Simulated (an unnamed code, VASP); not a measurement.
**KTaO3 in VASP and in the unnamed code**

```
CELL_PARAMETERS angstrom
3.96339 0.00000 0.00000
0.00000 3.96339 0.00000
0.00000 0.00000 3.96339
ATOMIC_POSITIONS crystal
K 0.00000 0.00000 0.00000
Ta 0.50000 0.50000 0.50000
O 0.00000 0.50000 0.50000
O 0.50000 0.50000 0.00000
O 0.50000 0.00000 0.50000
```

Alike in both runs: task single point; functional r2SCAN; k mesh 6 × 6 × 6; occupations gaussian, width 0.05 eV; no spin polarisation.

|  | VASP | unnamed code |
| --- | --- | --- |
| version | VASP 6.6.1 | unnamed code |
| potentials or method | VASP PAW PBE potentials, release 64 (K_sv, Ta_pv, O) | scalar-relativistic, plane waves, PAW |
| plane-wave cutoff (eV) | 520 | 500 |
| valence electrons in the cell | 38 | 40 |

The unnamed code gave:

* gap on the k mesh at the Fermi level (eV): 2.68
* least direct gap on the mesh (eV): 3.31
* pressure (GPa): 4.4

**Question.** Which values does VASP return?

**Answer.** gap on the k mesh at the Fermi level (eV): 2.65; least direct gap on the mesh (eV): 3.29; pressure (GPa): 5.4.

VASP's potentials were made for PBE, not for r2SCAN. The functional is the same, so the differences come from potentials, cutoffs and numerics. VASP's potentials hold 38 valence electrons a cell and the unnamed code's 40, so a difference there can come from the potentials and not from the codes.

Neither program's run includes spin-orbit coupling.

How long it took:

|  | VASP | unnamed code |
| --- | --- | --- |
| wall time | not given | 1.7 s |
| run on | 1 core | 4 threads |
| processor | Intel Xeon Platinum 8488C (Sapphire Rapids) | Arm Neoverse V1 |
| launch command | `mpirun -np 1 vasp_std > vasp.out` | `dft run input.yaml --threads 4 --pin off --max-ram 7168MiB --backend cpu --events-out ev --progress --plain --runs-dir out` |

Each run was timed once on a shared host, so it is rough. A run may also have computed things that aren't shown. The unnamed code was a development build. These times show the scale of the cost.
